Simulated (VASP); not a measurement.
# Au (R3m) in VASP: further runs, part 2 of 2

VASP 6.6.1.

**3. Single point, LDA**

The input, INCAR:

```
SYSTEM = Au
  ALGO = Normal
  EDIFF = 1E-6
  ENCUT = 400
  GGA = CA
  GGA_COMPAT = .FALSE.
  ISIF = 2
  ISMEAR = -1
  LASPH = .TRUE.
  LCHARG = .FALSE.
  LREAL = .FALSE.
  LWAVE = .FALSE.
  NBANDS = 48
  NELM = 120
  PREC = Accurate
  SIGMA = 0.1
```

The input, KPOINTS:

```
k-points
0
G
  2 2 2
  0 0 0
```

The input, POSCAR:

```
Au
1.0
   -3.3145400000      3.3145400000      3.3145400000
    3.3145400000     -3.3145400000      3.3145400000
    3.3145400000      3.3145400000     -3.3145400000
Au
7
Direct
    0.0000000000      0.0000000000      0.1250001509
    0.0000000000      0.5000000000      0.0000000000
    0.0000000000      0.5000000000      0.5000000000
    0.5000000000      0.0000000000      0.0000000000
    0.5000000000      0.0000000000      0.5000000000
    0.5000000000      0.5000000000      0.0000000000
    0.5000000000      0.5000000000      0.5000000000
```

Potentials or basis: VASP PAW LDA potentials, release 64 (Au).

Run with:

```sh
> cat potpaw_LDA.64/Au/POTCAR > POTCAR
> mpirun -np 1 vasp_std > vasp.out
```

OUTCAR:

```text
SYSTEM = Au
   EDIFF = 1E-6
   ENCUT = 400
   GGA = CA
   ISIF = 2
   ISMEAR = -1
   LASPH = .TRUE.
   LREAL = .FALSE.
   NELM = 120
   PREC = Accurate

 ion  position               nearest neighbor table
   1  0.000  0.000  0.125-   7 2.72   2 2.72   4 2.72   5 2.96   3 2.96   6 2.96   4 3.18   2 3.18
                             7 3.18
   2  0.000  0.500  0.000-   1 2.72   3 2.87   5 2.87   6 2.87   3 2.87   6 2.87   5 2.87   1 3.18
                             4 3.31   7 3.31   4 3.31   7 3.31
   3  0.000  0.500  0.500-   2 2.87   4 2.87   7 2.87   2 2.87   7 2.87   4 2.87   1 2.96   6 3.31
                             6 3.31   5 3.31   5 3.31
   4  0.500  0.000  0.000-   1 2.72   3 2.87   5 2.87   6 2.87   5 2.87   6 2.87   3 2.87   1 3.18
                             7 3.31   2 3.31   2 3.31   7 3.31
   5  0.500  0.000  0.500-   2 2.87   4 2.87   7 2.87   4 2.87   7 2.87   2 2.87   1 2.96   6 3.31
                             6 3.31   3 3.31   3 3.31
   6  0.500  0.500  0.000-   2 2.87   4 2.87   7 2.87   7 2.87   4 2.87   2 2.87   1 2.96   3 3.31
                             5 3.31   5 3.31   3 3.31
   7  0.500  0.500  0.500-   1 2.72   5 2.87   6 2.87   6 2.87   5 2.87   3 2.87   3 2.87   1 3.18
                             4 3.31   2 3.31   2 3.31   4 3.31

  LATTYP: Found a body centered cubic cell.
 ALAT       =     6.6290800000

  Lattice vectors:

 A1 = (  -3.3145400000,   3.3145400000,   3.3145400000)
 A2 = (   3.3145400000,  -3.3145400000,   3.3145400000)
 A3 = (   3.3145400000,   3.3145400000,  -3.3145400000)

Analysis of symmetry for initial positions (statically):
=====================================================================
 Subroutine PRICEL returns:
 Original cell was already a primitive cell.

 Routine SETGRP: Setting up the symmetry group for a
 body centered cubic supercell.

 Subroutine GETGRP returns: Found  6 space group operations
 (whereof  6 operations were pure point group operations)
 out of a pool of 48 trial point group operations.

The static configuration has the point symmetry C_3v.

Analysis of symmetry for dynamics (positions and initial velocities):
=====================================================================
 Subroutine PRICEL returns:
 Original cell was already a primitive cell.

 Routine SETGRP: Setting up the symmetry group for a
 body centered cubic supercell.

 Subroutine GETGRP returns: Found  6 space group operations
 (whereof  6 operations were pure point group operations)
 out of a pool of 48 trial point group operations.

The dynamic configuration has the point symmetry C_3v.

 Subroutine INISYM returns: Found  6 space group operations
 (whereof  6 operations are pure point group operations),
 and found     1 'primitive' translations

----------------------------------------------------------------------------------------

                                     Primitive cell

  volume of cell :     145.6565

  direct lattice vectors                    reciprocal lattice vectors
    -3.314540000  3.314540000  3.314540000     0.000000000  0.150850495  0.150850495
     3.314540000 -3.314540000  3.314540000     0.150850495  0.000000000  0.150850495
     3.314540000  3.314540000 -3.314540000     0.150850495  0.150850495  0.000000000

  length of vectors
     5.740951684  5.740951684  5.740951684     0.213334816  0.213334816  0.213334816
[... 47 lines left out ...]
            Coordinates               Weight
  0.000000  0.000000  0.000000      1.000000
  0.500000  0.000000  0.000000      3.000000
  0.000000  0.000000  0.500000      3.000000
  0.500000  0.500000  0.500000      1.000000
   k-points           NKPTS =      4   k-points in BZ     NKDIM =      4   number of bands    NBANDS=     48
   number of dos      NEDOS =    301   number of ions     NIONS =      7
   total plane-waves  NPLWV =  64000
   dimension x,y,z NGX =    40 NGY =   40 NGZ =   40
   dimension x,y,z NGXF=    80 NGYF=   80 NGZF=   80
   ions per type =               7
   NGX,Y,Z   is equivalent  to a cutoff of  11.58, 11.58, 11.58 a.u.
   NGXF,Y,Z  is equivalent  to a cutoff of  23.17, 23.17, 23.17 a.u.
 SYSTEM =  Au
   PREC   = accura    normal or accurate (medium, high low for compatibility)
   ISTART =      0    job   : 0-new  1-cont  2-samecut
   ICHARG =      2    charge: 1-file 2-atom 10-const
   ISPIN  =      1    spin polarized calculation?
   LNONCOLLINEAR =      F non collinear calculations
   LSORBIT =      F    spin-orbit coupling
   LASPH  =      T    aspherical Exc in radial PAW
   ENCUT  =  400.0 eV  29.40 Ry    5.42 a.u.   9.36  9.36  9.36*2*pi/ulx,y,z
   NELM   =    120;   NELMIN=  2; NELMDL= -5     # of ELM steps
   EDIFF  = 0.1E-05   stopping-criterion for ELM
   LREAL  =      F    real-space projection
   EDIFFG = 0.1E-04   stopping-criterion for IOM
   NSW    =      0    number of steps for IOM
   IBRION =     -1    ionic relax: 0-MD 1-quasi-New 2-CG
   NFREE  =      0    steps in history (QN), initial steepest desc. (CG)
   ISIF   =      2    stress and relaxation
   ISYM   =      2    0-nonsym 1-usesym 2-fastsym
   POTIM  = 0.5000    time-step for ionic-motion
   TEBEG  =    0.0;   TEEND  =   0.0 temperature during run
   PSTRESS=    0.0 pullay stress
   NELECT =      77.0000    total number of electrons
   NUPDOWN=      -1.0000    fix difference up-down
   EMIN   =  10.00;   EMAX   =-10.00  energy-range for DOS
   EFERMI =   0.00;   METHOD = LEGACY
   ISMEAR =    -1;   SIGMA  =   0.10  broadening in eV -4-tet -1-fermi 0-gaus
   EFERMI_NEDOS =   21; number of points for ismear=-14 and -15
   IALGO  =     38    algorithm
   IMIX   =      4    mixing-type and parameters
     AMIX     =   0.40;   BMIX     =  1.00
     AMIX_MAG =   1.60;   BMIX_MAG =  1.00
  volume/ion in A,a.u.               =      20.81       140.42
  Fermi-wavevector in a.u.,A,eV,Ry     =   1.323717  2.501462 23.840491  1.752227
  Thomas-Fermi vector in A             =   2.453305
   LORBIT       =      0    0 simple, 1 ext, 2 COOP (PROOUT), +10 PAW based schemes
   GGA     = CA    functional components
   LHFCALC =     F    Hartree Fock is set to
   AEXX    =    0.0000 exact exchange contribution
   IVDW    =     0    specifies the selected vdW correction
   LEPSILON=     F    determine dielectric tensor
   LRPA    =     F    only Hartree local field effects (RPA)
 non-spin polarized calculation
  energy-cutoff  :      400.00
  volume of cell :      145.66
 maximum number of plane-waves:      2659
 NGX is ok and might be reduce to    40

 number of electron      76.9999974 magnetization

 Free energy of the ion-electron system (eV)
  ---------------------------------------------------
  ext. energy  EPLUGINS =         0.00000000
  ---------------------------------------------------
  free energy    TOTEN  =       -28.00820594 eV

  energy without entropy =      -27.85051807  energy(sigma->0) =      -27.92936200

 E-fermi :   6.7455     XC(G=0): -11.7067

 val. band max:        6.6766640547   @ k =   0.0000   0.0000   0.0000
 cond. band min:       6.8851734641   @ k =   0.5000   0.0000   0.0000
 fundamental gap:      0.2085094094
 Fermi energy:         6.7455493011

 k-point     1 :       0.0000    0.0000    0.0000
  band No.  band energies     occupation
      1      -2.1057      2.00000
      2       0.0348      2.00000
      3       0.0348      2.00000
      4       0.1532      2.00000
      5       0.1532      2.00000
      6       0.2145      2.00000
[... 193 lines left out ...]
     47      14.0038      0.00000
     48      14.0475      0.00000

------------------------ aborting loop because EDIFF is reached ----------------------------------------

  FORCE on cell =-STRESS in cart. coord.  units (eV):
  Direction    XX          YY          ZZ          XY          YZ          ZX
  --------------------------------------------------------------------------------------
  -------------------------------------------------------------------------------------
  Total      -11.8578633    -11.8578633    -11.8578633     -0.8569688      0.8569688      0.8569688
  in kB     -130.4329265   -130.4329265   -130.4329265     -9.4263990      9.4263990      9.4263990
  external PRESSURE =    -130.4329265 kB  Pullay stress =       0.0000000 kB

 VOLUME and BASIS-vectors are now :
 -----------------------------------------------------------------------------
  energy-cutoff  :      400.00
  volume of cell :      145.66
      direct lattice vectors                 reciprocal lattice vectors
    -3.314540000  3.314540000  3.314540000     0.000000000  0.150850495  0.150850495
     3.314540000 -3.314540000  3.314540000     0.150850495  0.000000000  0.150850495
     3.314540000  3.314540000 -3.314540000     0.150850495  0.150850495  0.000000000

 POSITION                                       TOTAL-FORCE (eV/Angst)
 -----------------------------------------------------------------------------------
      0.41432      0.41432     -0.41432        -0.500468     -0.500468      0.500468
      1.65727     -1.65727      1.65727        -0.295934      0.280217     -0.280217
      3.31454      0.00000      0.00000         0.041770      0.097099     -0.097099
     -1.65727      1.65727      1.65727         0.280217     -0.295934     -0.280217
      0.00000      3.31454      0.00000         0.097099      0.041770     -0.097099
      0.00000      0.00000      3.31454         0.097099      0.097099     -0.041770
      1.65727      1.65727      1.65727         0.280217      0.280217      0.295934
 -----------------------------------------------------------------------------------
    total drift:                               -0.000032     -0.000032      0.000032

  FREE ENERGIE OF THE ION-ELECTRON SYSTEM (eV)
  ---------------------------------------------------
  free  energy   TOTEN  =       -28.0082059358 eV

  energy  without entropy=      -27.8505180699  energy(sigma->0) =      -27.92936200
```

It took 17 s on 1 thread of Intel Xeon 8481C, shared host; peak memory 0.19 GiB.

What came out:

```
Free energy            : -28.0082 eV
Pressure               : -13.0 GPa
Largest force          : 0.867 eV/Å
Band gap on the k mesh : zero (an odd number of electrons rules out a gap without spin polarisation)
```

Forces in eV/Å, atoms in the order of the input:
```
Au  -0.500 -0.500  0.500
Au  -0.296  0.280 -0.280
Au   0.042  0.097 -0.097
Au   0.280 -0.296 -0.280
Au   0.097  0.042 -0.097
Au   0.097  0.097 -0.042
Au   0.280  0.280  0.296
```

Stress tensor (GPa, compression positive):
```
-13.04  -0.94   0.94
 -0.94 -13.04   0.94
  0.94   0.94 -13.04
```

Caveat: the k points lie up to 0.67 Å⁻¹ apart, too coarse for converged energies and pressures of a metal; spin-orbit coupling is left out, which moves the levels of the heavy elements.

The gap in the log of VASP goes by the Fermi energy; the results here count the filled bands.